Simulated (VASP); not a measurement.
Sn5As3: single point with PBE

Crystal: Sn5As3.

```
Sn As
1.0
     3.98193    0.00000    0.00000
     0.00000    4.71031    0.00000
     0.00000    0.00000   10.71756
Sn As
5 3
Cartesian
  0.0000 0.0000 5.3588
  0.0000 0.0000 0.0000
  1.9910 2.3552 0.0000
  0.0000 2.3552 7.7131
  0.0000 2.3552 3.0045
  1.9910 0.0000 8.4966
  1.9910 0.0000 2.2210
  1.9910 2.3552 5.3588
```

The cell was generated, and may not be a known phase.

```yaml
Program: VASP 6.6.1
Task: single point
Functional: PBE
Potentials_or_basis: VASP PAW PBE potentials, release 64 (Sn_d, As)
Cutoff: 520 eV
k_mesh: 8 × 8 × 4
Occupations: gaussian, width 0.1 eV
Spin: no spin polarisation
```

```json
{
 "Pressure": "0.0 GPa",
 "Largest force": "0.007 eV/Å",
 "Band gap on the k mesh": "zero (an odd number of electrons rules out a gap without spin polarisation)"
}
```

Forces on the atoms (eV/Å):
```
Sn   0.000  0.000  0.000
Sn   0.000  0.000  0.000
Sn   0.000  0.000  0.000
Sn   0.000  0.000 -0.001
Sn   0.000  0.000  0.001
As   0.000  0.000 -0.007
As   0.000  0.000  0.007
As   0.000  0.000  0.000
```

Levels at points of the mesh, in eV from the Fermi level:
```csv
k point,band 40,band 41,band 42,band 43,band 44,band 45,band 46,band 47
"(0.00, 0.00, 0.00)",-1.07,-1.01,-0.34,0.20,1.00,1.22,1.44,1.65
"(0.50, 0.00, 0.00)",-1.18,-1.15,-1.07,-0.54,-0.29,-0.15,0.16,0.56
"(0.00, 0.50, 0.00)",-0.28,-0.18,0.62,1.07,1.29,1.39,1.81,1.88
"(0.50, 0.50, 0.00)",-2.37,-1.98,-1.53,-1.33,-0.65,-0.12,2.40,3.00
"(0.00, 0.00, 0.50)",-1.87,-0.95,-0.45,-0.18,0.41,1.07,1.75,2.18
"(0.50, 0.00, 0.50)",-0.96,-0.77,-0.66,-0.62,-0.57,-0.46,-0.25,0.41
"(0.00, 0.50, 0.50)",-0.37,0.75,0.95,0.95,1.26,1.58,1.58,2.03
"(0.50, 0.50, 0.50)",-3.69,-3.23,-0.58,-0.08,1.29,1.36,1.57,1.58
```

Wall time 9.8 min on 1 thread of AMD EPYC 7R13 Processor (Zen 3), on a shared host, peak memory 0.64 GiB.

Caveat: spin-orbit coupling is left out, which moves the levels of the heavy elements.
